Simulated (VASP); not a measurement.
# Ca2Sc (P6/mmm) in VASP: notebook, part 2 of 2

VASP 6.6.1. The steps go on from the part before.

## Step 4: Single point, PBE

This run uses another cell than the first one, of 19.35 Å³/atom.

Contents of INCAR:

```
SYSTEM = Ca2Sc
ALGO     = Normal         ! electronic algorithm
EDIFF    = 1E-6           ! SCF threshold, eV
ENCUT    = 520            ! plane-wave cutoff, eV
GGA      = PE             ! functional
ISIF     = 2              ! what is computed and relaxed
ISMEAR   = 0              ! smearing method
LASPH    = .True.         ! aspherical terms in the spheres
LCHARG   = .False.        ! write CHGCAR
LREAL    = .False.        ! projectors in reciprocal space
LWAVE    = .False.        ! write WAVECAR
NBANDS   = 22             ! bands
NELM     = 100            ! most SCF steps
PREC     = Accurate       ! precision mode
SIGMA    = 0.1            ! smearing width, eV
```

Contents of KPOINTS:

```
k-points
0
Gamma
  6 6 4
  0 0 0
```

Contents of POSCAR:

```
Ca2Sc
1.0
    3.8673294100      0.0000000000      0.0000000000
   -1.9336647000      3.3492055100      0.0000000000
    0.0000000000      0.0000000000      4.4817818300
Ca Sc
2 1
Direct
    0.3333333300      0.6666666700      0.5000000000
    0.6666666700      0.3333333300      0.5000000000
    0.0000000000      0.0000000000      0.0000000000
```

Potentials or basis: VASP PAW PBE potentials, release 64 (Ca_sv, Sc_sv).

Command:

```
cat potpaw_PBE.64/Ca_sv/POTCAR potpaw_PBE.64/Sc_sv/POTCAR > POTCAR
mpirun -np 1 vasp_std > vasp.out
```

OUTCAR:

```text
SYSTEM = Ca2Sc
   EDIFF = 1E-6
   ENCUT = 520
   GGA = PE
   ISIF = 2
   ISMEAR = 0
   LASPH = .True.
   LREAL = .False.
   NELM = 100
   PREC = Accurate

 ion  position               nearest neighbor table
   1  0.333  0.667  0.500-   2 2.23   2 2.23   2 2.23   3 3.16   3 3.16   3 3.16   3 3.16   3 3.16
                             3 3.16
   2  0.667  0.333  0.500-   1 2.23   1 2.23   1 2.23   3 3.16   3 3.16   3 3.16   3 3.16   3 3.16
                             3 3.16
   3  0.000  0.000  0.000-   1 3.16   2 3.16   1 3.16   2 3.16   1 3.16   1 3.16   2 3.16   2 3.16
                             2 3.16   2 3.16   1 3.16   1 3.16

  LATTYP: Found a hexagonal cell.
 ALAT       =     3.8673294100
 C/A-ratio  =     1.1588828762

  Lattice vectors:

 A1 = (   3.8673294100,   0.0000000000,   0.0000000000)
 A2 = (  -1.9336647000,   3.3492055100,   0.0000000000)
 A3 = (   0.0000000000,   0.0000000000,   4.4817818300)

Analysis of symmetry for initial positions (statically):
=====================================================================
 Subroutine PRICEL returns:
 Original cell was already a primitive cell.

 Routine SETGRP: Setting up the symmetry group for a
 hexagonal supercell.

 Subroutine GETGRP returns: Found 24 space group operations
 (whereof 24 operations were pure point group operations)
 out of a pool of 24 trial point group operations.

The static configuration has the point symmetry D_6h.

Analysis of symmetry for dynamics (positions and initial velocities):
=====================================================================
 Subroutine PRICEL returns:
 Original cell was already a primitive cell.

 Routine SETGRP: Setting up the symmetry group for a
 hexagonal supercell.

 Subroutine GETGRP returns: Found 24 space group operations
 (whereof 24 operations were pure point group operations)
 out of a pool of 24 trial point group operations.

The dynamic configuration has the point symmetry D_6h.

 Subroutine INISYM returns: Found 24 space group operations
 (whereof 24 operations are pure point group operations),
 and found     1 'primitive' translations

----------------------------------------------------------------------------------------

                                     Primitive cell

  volume of cell :      58.0502

  direct lattice vectors                    reciprocal lattice vectors
     3.867329410  0.000000000  0.000000000     0.258576370  0.149289137  0.000000000
    -1.933664700  3.349205510  0.000000000     0.000000000  0.298578274  0.000000000
     0.000000000  0.000000000  4.481781830     0.000000000  0.000000000  0.223125542

  length of vectors
     3.867329410  3.867329404  4.481781830     0.298578273  0.298578274  0.223125542

  position of ions in fractional coordinates (direct lattice)
     0.333333330  0.666666670  0.500000000
     0.666666670  0.333333330  0.500000000
     0.000000000  0.000000000  0.000000000

  ion indices of the primitive-cell ions
   primitive index   ion index
                 1           1
                 2           2
                 3           3

----------------------------------------------------------------------------------------

 KPOINTS: k-points

Automatic generation of k-mesh.
 Grid dimensions read from file:
 generate k-points for:    6    6    4

 Generating k-lattice:

  Cartesian coordinates                     Fractional coordinates (reciprocal lattice)
     0.043096062  0.024881523  0.000000000     0.166666667  0.000000000  0.000000000
     0.000000000  0.049763046  0.000000000     0.000000000  0.166666667  0.000000000
     0.000000000  0.000000000  0.055781386     0.000000000  0.000000000  0.250000000

  Length of vectors
     0.049763046  0.049763046  0.055781386

  Shift w.r.t. Gamma in fractional coordinates (k-lattice)
     0.000000000  0.000000000  0.000000000

 Subroutine IBZKPT returns following result:
 ===========================================

 Found     21 irreducible k-points:

 Following reciprocal coordinates:
            Coordinates               Weight
  0.000000  0.000000  0.000000      1.000000
  0.166667  0.000000  0.000000      6.000000
  0.333333  0.000000  0.000000      6.000000
  0.500000  0.000000  0.000000      3.000000
  0.166667  0.166667  0.000000      6.000000
  0.333333  0.166667  0.000000     12.000000
[... 13 lines left out ...]
  0.333333  0.166667  0.500000     12.000000
  0.333333  0.333333  0.500000      2.000000
   k-points           NKPTS =     21   k-points in BZ     NKDIM =     21   number of bands    NBANDS=     22
   number of dos      NEDOS =    301   number of ions     NIONS =      3
   total plane-waves  NPLWV =  32400
   dimension x,y,z NGX =    30 NGY =   30 NGZ =   36
   dimension x,y,z NGXF=    60 NGYF=   60 NGZF=   72
   ions per type =               2   1
   NGX,Y,Z   is equivalent  to a cutoff of  12.90, 12.90, 13.35 a.u.
   NGXF,Y,Z  is equivalent  to a cutoff of  25.79, 25.79, 26.71 a.u.
 SYSTEM =  Ca2Sc
   PREC   = accura    normal or accurate (medium, high low for compatibility)
   ISTART =      0    job   : 0-new  1-cont  2-samecut
   ICHARG =      2    charge: 1-file 2-atom 10-const
   ISPIN  =      1    spin polarized calculation?
   LNONCOLLINEAR =      F non collinear calculations
   LSORBIT =      F    spin-orbit coupling
   LASPH  =      T    aspherical Exc in radial PAW
   ENCUT  =  520.0 eV  38.22 Ry    6.18 a.u.   7.19  7.19  8.33*2*pi/ulx,y,z
   NELM   =    100;   NELMIN=  2; NELMDL= -5     # of ELM steps
   EDIFF  = 0.1E-05   stopping-criterion for ELM
   LREAL  =      F    real-space projection
   EDIFFG = 0.1E-04   stopping-criterion for IOM
   NSW    =      0    number of steps for IOM
   IBRION =     -1    ionic relax: 0-MD 1-quasi-New 2-CG
   NFREE  =      0    steps in history (QN), initial steepest desc. (CG)
   ISIF   =      2    stress and relaxation
   ISYM   =      2    0-nonsym 1-usesym 2-fastsym
   POTIM  = 0.5000    time-step for ionic-motion
   TEBEG  =    0.0;   TEEND  =   0.0 temperature during run
   PSTRESS=    0.0 pullay stress
   NELECT =      31.0000    total number of electrons
   NUPDOWN=      -1.0000    fix difference up-down
   EMIN   =  10.00;   EMAX   =-10.00  energy-range for DOS
   EFERMI =   0.00;   METHOD = LEGACY
   ISMEAR =     0;   SIGMA  =   0.10  broadening in eV -4-tet -1-fermi 0-gaus
   EFERMI_NEDOS =   21; number of points for ismear=-14 and -15
   IALGO  =     38    algorithm
   IMIX   =      4    mixing-type and parameters
     AMIX     =   0.40;   BMIX     =  1.00
     AMIX_MAG =   1.60;   BMIX_MAG =  1.00
  volume/ion in A,a.u.               =      19.35       130.58
  Fermi-wavevector in a.u.,A,eV,Ry     =   1.328192  2.509919 24.001953  1.764094
  Thomas-Fermi vector in A             =   2.457448
   LORBIT       =      0    0 simple, 1 ext, 2 COOP (PROOUT), +10 PAW based schemes
   GGA     = PE    functional components
   LHFCALC =     F    Hartree Fock is set to
   AEXX    =    0.0000 exact exchange contribution
   IVDW    =     0    specifies the selected vdW correction
   LEPSILON=     F    determine dielectric tensor
   LRPA    =     F    only Hartree local field effects (RPA)
 non-spin polarized calculation
 Gauss-broadening in eV      SIGMA  =   0.10
  energy-cutoff  :      520.00
  volume of cell :       58.05
 maximum number of plane-waves:      1576
 NGX is ok and might be reduce to    30

 number of electron      30.9999997 magnetization

 Free energy of the ion-electron system (eV)
  ---------------------------------------------------
  ext. energy  EPLUGINS =         0.00000000
  ---------------------------------------------------
  free energy    TOTEN  =        -3.10249430 eV

  energy without entropy =       -3.07559362  energy(sigma->0) =       -3.08904396

 E-fermi :   5.4262     XC(G=0): -10.6398

 val. band max:        5.4179681888   @ k =   0.3333   0.0000   0.5000
 cond. band min:       5.4495532074   @ k =   0.1667   0.1667   0.5000
 fundamental gap:      0.0315850186
 Fermi energy:         5.4262060408

 k-point     1 :       0.0000    0.0000    0.0000
  band No.  band energies     occupation
      1     -43.8730      2.00000
      2     -36.3520      2.00000
      3     -34.0680      2.00000
      4     -22.6390      2.00000
      5     -22.4754      2.00000
      6     -22.4754      2.00000
[... 499 lines left out ...]
      6     -22.5195      2.00000
[... 14 lines left out ...]
     21       8.1508      0.00000
     22       8.8526      0.00000

------------------------ aborting loop because EDIFF is reached ----------------------------------------

  FORCE on cell =-STRESS in cart. coord.  units (eV):
  Direction    XX          YY          ZZ          XY          YZ          ZX
  --------------------------------------------------------------------------------------
  -------------------------------------------------------------------------------------
  Total       14.8373910     14.8373909      5.8188006      0.0000000      0.0000000      0.0000000
  in kB      409.5099406    409.5099396    160.5980939      0.0000006      0.0000000      0.0000000
  external PRESSURE =     326.5393247 kB  Pullay stress =       0.0000000 kB

 VOLUME and BASIS-vectors are now :
 -----------------------------------------------------------------------------
  energy-cutoff  :      520.00
  volume of cell :       58.05
      direct lattice vectors                 reciprocal lattice vectors
     3.867329410  0.000000000  0.000000000     0.258576370  0.149289137  0.000000000
    -1.933664700  3.349205510  0.000000000     0.000000000  0.298578274  0.000000000
     0.000000000  0.000000000  4.481781830     0.000000000  0.000000000  0.223125542

 POSITION                                       TOTAL-FORCE (eV/Angst)
 -----------------------------------------------------------------------------------
     -0.00000      2.23280      2.24089        -0.000000      0.000000      0.000000
      1.93366      1.11640      2.24089         0.000000     -0.000000      0.000000
      0.00000      0.00000      0.00000         0.000000      0.000000      0.000000
 -----------------------------------------------------------------------------------
    total drift:                               -0.000000      0.000000      0.000000

  FREE ENERGIE OF THE ION-ELECTRON SYSTEM (eV)
  ---------------------------------------------------
  free  energy   TOTEN  =        -3.1024942982 eV

  energy  without entropy=       -3.0755936249  energy(sigma->0) =       -3.08904396
```

Wall time 18 s (1 thread of Intel Xeon 6975P-C (Granite Rapids), shared host); peak memory 0.19 GiB.

What came out:

| Item | Value |
| --- | --- |
| Free energy | -3.1025 eV |
| Pressure | 32.7 GPa |
| Band gap on the k mesh | zero (an odd number of electrons rules out a gap without spin polarisation) |

Levels at points of the mesh, in eV from the Fermi level:
```
           k point  band 13  band 14  band 15  band 16  band 17  band 18  band 19  band 20
(0.00, 0.00, 0.00)    -4.55    -1.65     1.47     1.47     1.47     1.47     1.81     1.81
(0.50, 0.00, 0.00)    -2.56    -1.09    -0.99    -0.52     0.62     0.65     1.35     2.65
(0.00, 0.00, 0.50)    -2.52    -1.90    -0.03    -0.03     0.91     0.91     1.70     1.79
(0.50, 0.00, 0.50)    -1.63    -1.49    -0.25     0.24     0.36     0.56     0.94     2.76
```

Caveat: the stress differs along the axes, from 16 to 41 GPa.

## Step 5: Summary

```csv
task,cell,k mesh,cutoff (eV),gap on the mesh (eV),pressure (GPa)
single point,"a = 5.897, b = 5.897, c = 3.423 Å, angles 90.0, 90.0, 120.0°, 3 atoms",9 × 9 × 14,520,none,0.0
relaxation of cell and atoms,"relaxed from a = 5.905, b = 5.905, c = 3.371 Å, angles 90.0, 90.0, 120.0°, 3 atoms",9 × 9 × 14,600,none,0.0
single point,"a = 3.867, b = 3.867, c = 4.482 Å, angles 90.0, 90.0, 120.0°, 3 atoms",6 × 6 × 4,520,none,32.7
```

Alike in all rows: level PBE; potentials or basis VASP PAW PBE potentials, release 64 (Ca_sv, Sc_sv); no spin polarisation; smearing gaussian 0.1 eV.

Caveats: the stress differs along the axes, from 16 to 41 GPa (at least some runs).

Total energies depend on the potentials used, so only differences within one code and one set of settings carry meaning.

The gap in the log of VASP goes by the Fermi energy; the results here count the filled bands.